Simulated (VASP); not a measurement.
Set up this calculation in VASP 6.6.1, as the native input.

* Task: electric field gradients
* Functional: PBE
* Potentials or basis: VASP PAW PBE potentials, release 64 (Pt, Te)
* Cutoff: 400 eV
* k mesh: 8 × 8 × 8
* Occupations: fermi-dirac, width 0.05 eV
* Spin: no spin polarisation
* Dipole correction: no
* Further INCAR settings: ALGO = Normal; EDIFF = 1e-08; NBANDS = 15

The structure of TePt lies in POSCAR:

```
TePt
1.0
    3.5591902800      0.0000000000      0.0000000000
    0.0000000000      3.5591902800      0.0000000000
    0.0000000000      0.0000000000      3.5591902800
Pt Te
1 1
Direct
    0.0000000000      0.0000000000      0.0000000000
    0.5000000000      0.5000000000      0.5000000000
```

These files were run (other wordings do the same):

INCAR

```
PREC = Accurate
ENCUT = 400
EDIFF = 1E-8
ISMEAR = -1
SIGMA = 0.05
LREAL = F
LASPH = T
NELM = 120
ALGO = Normal
ISIF = 2
LWAVE = F
LCHARG = F
GGA = PE
LEFG = T
NBANDS = 15
GGA_COMPAT = F
```

KPOINTS

```
Automatic mesh
0
Gamma
  8 8 8
```

Potentials or basis: VASP PAW PBE potentials, release 64 (Pt, Te).

Command:

```sh
$ cat potpaw_PBE.64/Pt/POTCAR potpaw_PBE.64/Te/POTCAR > POTCAR
$ mpirun -np 1 vasp_std > vasp.out
```

It gave:

* Pressure: -9.9 GPa
* Band gap on the k mesh: zero (band 8 reaches 10.84 eV, above the bottom of band 9 at 7.67 eV)

Caveat: without QUAD_EFG the Cq values of the log hold for a quadrupole moment of 1 mb, not for the nuclei; spin-orbit coupling is left out, which moves the levels of the heavy elements.

It took 10 s on 1 thread of AMD EPYC 7R13 Processor (Zen 3), on a shared host, peak memory 0.12 GiB.
